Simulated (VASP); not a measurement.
# SiO2 in VASP: a series of runs, part 2 of 2

VASP 6.6.1.

**5. Relaxation of cell and atoms, LDA, target pressure -1 GPa, at which the enthalpy is minimised**

This run uses another cell than the first one, of 17.42 Å³/atom.

File INCAR:

```
  PREC = Accurate
  ENCUT = 600
  EDIFF = 1E-7
  ISMEAR = 0
  SIGMA = 0.02
  LREAL = False
  LASPH = True
  NELM = 80
  ALGO = Normal
  ISIF = 3
  LWAVE = False
  LCHARG = False
  IBRION = 2
  NSW = 70
  EDIFFG = -0.008
  PSTRESS = -10.0
```

File KPOINTS:

```
Automatic mesh
0
Gamma
  6 6 6
```

File POSCAR:

```
SiO2
1.0
   -4.4698816599      4.4698816599      2.6158783664
    4.4698816599     -4.4698816599      2.6158783664
    4.4698816599      4.4698816599     -2.6158783664
Si O
4 8
Direct
    0.1769371919      0.1769371919      0.3538743837
    0.8230628081      0.1769371919      0.0000000000
    0.1769371919      0.8230628081      0.0000000000
    0.8230628081      0.8230628081      0.6461256163
    0.5000000000      0.5000000000      0.5000000000
    0.0000000000      0.5000000000      0.0000000000
    0.5000000000      0.0000000000      0.0000000000
    0.0000000000      0.0000000000      0.5000000000
    0.0000000000      0.2089418893      0.2089418893
    0.7910581107      0.0000000000      0.7910581107
    0.2089418893      0.0000000000      0.2089418893
    0.0000000000      0.7910581107      0.7910581107
```

Run with:

```sh
> cat potpaw_LDA.64/Si/POTCAR potpaw_LDA.64/O/POTCAR > POTCAR
> mpirun -np 1 vasp_std > vasp.out
```

It took 40 min on 1 thread of Oxide Virtual Turin-like, shared host; peak memory 0.42 GiB.

The run converged. Its results:

```
Free energy                                                : -103.6572 eV
Relaxed volume                                             : 17.40 Å³/atom
Relaxed cell                                               : a = 6.839 Å, b = 6.839 Å, c = 6.839 Å, α = 98.40°, β = 98.40°, γ = 135.05°
Space group after relaxing (to 0.1 Å)                      : I4/mmm (No. 139)
Energy change on relaxing (the run minimises the enthalpy) : -0.2 meV/atom
Ionic steps                                                : 6
Pressure after relaxing                                    : -1.0 GPa
Band gap on the k mesh                                     : 5.33 eV
```

Stress tensor (GPa, compression positive):
```
-0.95  0.00  0.00
 0.00 -0.95  0.00
 0.00  0.00 -1.07
```

The path:
| step | energy change (eV) | largest force (eV/Å) | pressure (GPa) | volume (Å³) |
| --- | --- | --- | --- | --- |
| 1 | 0.0000 | 0.0585 | -1.23 | 209.06 |
| 2 | -0.0048 | 0.0612 | -0.65 | 208.29 |
| 3 | -0.0028 | 0.0320 | -0.95 | 208.68 |
| 4 | -0.0027 | 0.0212 | -0.94 | 208.72 |
| 5 | -0.0027 | 0.0268 | -0.94 | 208.73 |
| 6 | -0.0022 | 0.0017 | -0.99 | 208.83 |

Final structure:
```
Si O
1.0
    -4.46859    4.46859    2.61451
     4.46859   -4.46859    2.61451
     4.46859    4.46859   -2.61451
Si O
4 8
Direct
  0.17695 0.17695 0.35390
  0.82305 0.17695 0.00000
  0.17695 0.82305 0.00000
  0.82305 0.82305 0.64610
  0.50000 0.50000 0.50000
  0.00000 0.50000 0.00000
  0.50000 0.00000 0.00000
  0.00000 0.00000 0.50000
  0.00000 0.20843 0.20843
  0.79157 0.00000 0.79157
  0.20843 0.00000 0.20843
  0.00000 0.79157 0.79157
```

Levels at points of the mesh, in eV from the valence-band top:
| k point | band 30 | band 31 | band 32 | band 33 | band 34 | band 35 |
| --- | --- | --- | --- | --- | --- | --- |
| (0.00, 0.00, 0.00) | -0.69 | -0.02 | 0.00 | 5.33 | 8.21 | 8.38 |
| (0.50, 0.00, 0.00) | -0.79 | -0.59 | -0.24 | 7.56 | 7.59 | 8.53 |
| (0.50, 0.50, 0.00) | -0.39 | -0.37 | -0.25 | 6.45 | 6.85 | 8.49 |
| (0.50, 0.50, 0.50) | -0.16 | 0.00 | 0.00 | 7.45 | 7.54 | 7.54 |

Caveat: the cell is relaxed towards a set pressure, so the run minimises the enthalpy, not the energy. A k mesh can miss the band edges.

**6. Relaxation of shape and atoms at fixed volume, LDA (17.77 Å³/atom)**

This run uses another cell than the first one, of 17.77 Å³/atom.

File INCAR:

```
SYSTEM = SiO2
ALGO     = Normal         ! electronic algorithm
EDIFF    = 1E-6           ! SCF threshold, eV
EDIFFG   = -0.01          ! ionic threshold
ENCUT    = 600            ! plane-wave cutoff, eV
GGA      = CA             ! functional
IBRION   = 2              ! ionic algorithm
ISIF     = 4              ! what is computed and relaxed
ISMEAR   = 0              ! smearing method
LASPH    = .True.         ! aspherical terms in the spheres
LCHARG   = .False.        ! write CHGCAR
LREAL    = .False.        ! projectors in reciprocal space
LWAVE    = .False.        ! write WAVECAR
NELM     = 80             ! most SCF steps
NSW      = 50             ! ionic steps
PREC     = Accurate       ! precision mode
SIGMA    = 0.02           ! smearing width, eV
```

File KPOINTS:

```
k-points
0
Gamma
  6 6 6
  0 0 0
```

File POSCAR:

```
SiO2
1.0
   -4.4994447364      4.4994447364      2.6331793626
    4.4994447364     -4.4994447364      2.6331793626
    4.4994447364      4.4994447364     -2.6331793626
Si O
4 8
Direct
    0.1769371916      0.1769371916      0.3538743832
    0.8230628084      0.1769371916      0.0000000000
    0.1769371916      0.8230628084      0.0000000000
    0.8230628084      0.8230628084      0.6461256168
    0.5000000000      0.5000000000      0.5000000000
    0.0000000000      0.5000000000      0.0000000000
    0.5000000000      0.0000000000      0.0000000000
    0.0000000000      0.0000000000      0.5000000000
    0.0000000000      0.2089418894      0.2089418894
    0.7910581106      0.0000000000      0.7910581106
    0.2089418894      0.0000000000      0.2089418894
    0.0000000000      0.7910581106      0.7910581106
```

Potentials or basis: VASP PAW LDA potentials, release 64 (Si, O).

Run with:

```sh
> cat potpaw_LDA.64/Si/POTCAR potpaw_LDA.64/O/POTCAR > POTCAR
> mpirun -np 1 vasp_std > vasp.out
```

It took 20 min on 1 thread of Oxide Virtual Turin-like, shared host; peak memory 0.43 GiB.

Results (log left out):

| Quantity | Value |
| --- | --- |
| Free energy | -103.6017 eV |
| Energy gained by relaxing | 0.6 meV/atom |
| Ionic steps | 6 |
| Pressure after relaxing | -3.7 GPa |
| Largest force after relaxing | 0.009 eV/Å |
| Band gap on the k mesh | 5.28 eV (least direct gap 5.29 eV) |

Forces in eV/Å, atoms in the order of the input:
```
Si  -0.006 -0.006  0.000
Si  -0.006  0.006  0.000
Si   0.006 -0.006  0.000
Si   0.006  0.006  0.000
O    0.000  0.000  0.000
O    0.000  0.000  0.000
O    0.000  0.000  0.000
O    0.000  0.000  0.000
O    0.005  0.000  0.000
O    0.000 -0.005  0.000
O    0.000  0.005  0.000
O   -0.005  0.000  0.000
```

Stress tensor (GPa, compression positive):
```
-3.62  0.00  0.00
 0.00 -3.62  0.00
 0.00  0.00 -3.73
```

Step by step:
| step | energy change (eV) | largest force (eV/Å) | pressure (GPa) | volume (Å³) |
| --- | --- | --- | --- | --- |
| 1 | 0.0000 | 0.1717 | -4.00 | 213.23 |
| 2 | -0.0042 | 0.0840 | -3.86 | 213.23 |
| 3 | -0.0053 | 0.1322 | -3.72 | 213.23 |
| 4 | -0.0040 | 0.2273 | -3.59 | 213.23 |
| 5 | -0.0061 | 0.0202 | -3.68 | 213.23 |
| 6 | -0.0069 | 0.0088 | -3.65 | 213.23 |

Final structure:
```
CELL_PARAMETERS angstrom
-4.50689 4.50689 2.62449
4.50689 -4.50689 2.62449
4.50689 4.50689 -2.62449
ATOMIC_POSITIONS crystal
Si 0.17668 0.17668 0.35337
Si 0.82332 0.17668 0.00000
Si 0.17668 0.82332 0.00000
Si 0.82332 0.82332 0.64663
O 0.50000 0.50000 0.50000
O 0.00000 0.50000 0.00000
O 0.50000 0.00000 0.00000
O 0.00000 0.00000 0.50000
O 0.00000 0.20680 0.20680
O 0.79320 0.00000 0.79320
O 0.20680 0.00000 0.20680
O 0.00000 0.79320 0.79320
```

Levels at points of the mesh, in eV from the valence-band top:
```
           k point  band 29  band 30  band 31  band 32  band 33  band 34  band 35  band 36
(0.00, 0.00, 0.00)    -0.78    -0.65    -0.01    -0.01     5.28     8.13     8.25     8.55
(0.50, 0.00, 0.00)    -1.11    -0.78    -0.59    -0.21     7.46     7.58     8.48     8.61
(0.50, 0.50, 0.00)    -0.45    -0.36    -0.34    -0.23     6.40     6.79     8.35     8.56
(0.50, 0.50, 0.50)    -1.00    -0.12     0.00     0.00     7.37     7.37     7.45     7.91
```

A k mesh can miss the band edges.

**7. Overview**

| task | cell | cutoff (eV) | gap on the mesh (eV) | pressure (GPa) | largest force (eV/Å) |
| --- | --- | --- | --- | --- | --- |
| single point | a = 6.819 Å, angles 98.4, 98.4, 135.0°, 12 atoms, atomic positions A | 520 | 5.34 | 0.4 | 0.03 |
| single point | a = 6.819, b = 6.819, c = 6.810 Å, angles 98.8, 97.9, 135.0°, 12 atoms, atomic positions B | 520 | 5.33 | 0.3 | 0.03 |
| relaxation of cell and atoms | relaxed to -1 GPa from a = 6.841 Å, angles 98.4, 98.4, 135.0°, 12 atoms, atomic positions A | 600 | 5.33 | -1.0 | - |
| relaxation of shape and atoms at fixed volume | relaxed from a = 6.886 Å, angles 98.4, 98.4, 135.0°, 12 atoms, atomic positions A | 600 | 5.28 | -3.7 | 0.01 |

Alike in all rows: level LDA; potentials or basis VASP PAW LDA potentials, release 64 (Si, O); no spin polarisation; k mesh 6 × 6 × 6; smearing gaussian 0.02 eV.

Caveats: the cell is relaxed towards a set pressure, so the run minimises the enthalpy, not the energy (at least some runs).

Absolute energies hang on the potentials; compare differences alone.
